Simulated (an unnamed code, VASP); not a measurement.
One calculation of C, two programs

File POSCAR:

```
C
1.0
    2.5100000000      0.0000000000      0.0000000000
   -1.2550000000      2.1737237635      0.0000000000
    0.0000000000      0.0000000000      4.1600000000
C
4
Direct
    0.3333333333      0.6666666667      0.0769230800
    0.6666666667      0.3333333333      0.5769230800
    0.6666666667      0.3333333333      0.9230769200
    0.3333333333      0.6666666667      0.4230769200
```

Contents of INCAR.step1:

```
SYSTEM = C
ALGO = Normal
EDIFF = 1E-5
ENCUT = 660
GGA = PE
GGA_COMPAT = .FALSE.
ISMEAR = 0
LASPH = .TRUE.
LCHARG = .FALSE.
LREAL = .FALSE.
LWAVE = .TRUE.
NBANDS = 16
NELM = 120
PREC = Accurate
SIGMA = 0.01
```

Contents of INCAR.step2:

```
SYSTEM = C
ALGO = Normal
EDIFF = 1E-6
ENCUT = 660
GGA_COMPAT = .FALSE.
ISIF = 2
ISMEAR = 0
ISTART = 1
LASPH = .TRUE.
LCHARG = .FALSE.
LMIXTAU = .TRUE.
LREAL = .FALSE.
LWAVE = .FALSE.
METAGGA = R2SCAN
NBANDS = 16
NELM = 120
PREC = Accurate
SIGMA = 0.01
```

KPOINTS

```
k-points
0
G
  12 12 8
  0 0 0
```

Input for the unnamed code:

```yaml
crystal:
  lattice:
    - [2.51, 0.0, 0.0]
    - [-1.255, 2.1737237635, 0.0]
    - [0.0, 0.0, 4.16]
  atoms:
    - { symbol: C, position: [0.3333333333, 0.6666666667, 0.07692308] }
    - { symbol: C, position: [0.6666666667, 0.3333333333, 0.57692308] }
    - { symbol: C, position: [0.6666666667, 0.3333333333, 0.92307692] }
    - { symbol: C, position: [0.3333333333, 0.6666666667, 0.42307692] }
scf:
  occupations: { method: fixed }
output:
  forces: true
  stress: true
  eigenvalues: true
  write_density: true
  write_potential: true
  elf: true
  volumetric_format: npy
hamiltonian:
  xc: r2scan
kpoints:
  mp_grid: { grid: [12, 12, 8] }
basis:
  ecutwfc: 560
```

Alike in both runs: task single point; functional r2SCAN; k mesh 12 × 12 × 8; no spin polarisation.

|  | VASP | unnamed code |
| --- | --- | --- |
| version | VASP 6.6.1 | unnamed code |
| potentials or method | VASP PAW PBE potentials, release 64 (C) | scalar-relativistic, plane waves, PAW |
| plane-wave cutoff (eV) | 660 | 560 |
| occupations | gaussian, width 0.01 eV | fixed |
| valence electrons in the cell | 16 | 16 |

|  | VASP | unnamed code | unnamed code less VASP |
| --- | --- | --- | --- |
| gap on the k mesh at the Fermi level (eV) | 0.80 | 0.83 | +0.031 |
| least direct gap on the mesh (eV) | 3.06 | 3.10 | +0.038 |
| pressure (GPa) | 2.8 | 2.6 | -0.16 |
| traceless stress, the component that is largest in VASP (GPa) | 11.15 | 10.53 | -0.612 |
| rms of the force components (eV/Å) | 3.064 | 3.051 | -0.0129 |

VASP's potentials were made for PBE, not for r2SCAN. Atom by atom the forces differ by 0.013 eV/Å (rms over components).

Run times:

- unnamed code: 0.81 s of wall time on 4 threads of an Intel Xeon 6975P-C (Granite Rapids), started by `dft run input.yaml --threads 4 --pin off --max-ram 8192MiB --backend cpu --events-out ev --progress --plain --runs-dir out`.

Each run was timed once on a host shared with other jobs, which can slow it. A run may also have computed things that aren't shown. The unnamed code was a development build. These times show the scale of the cost.
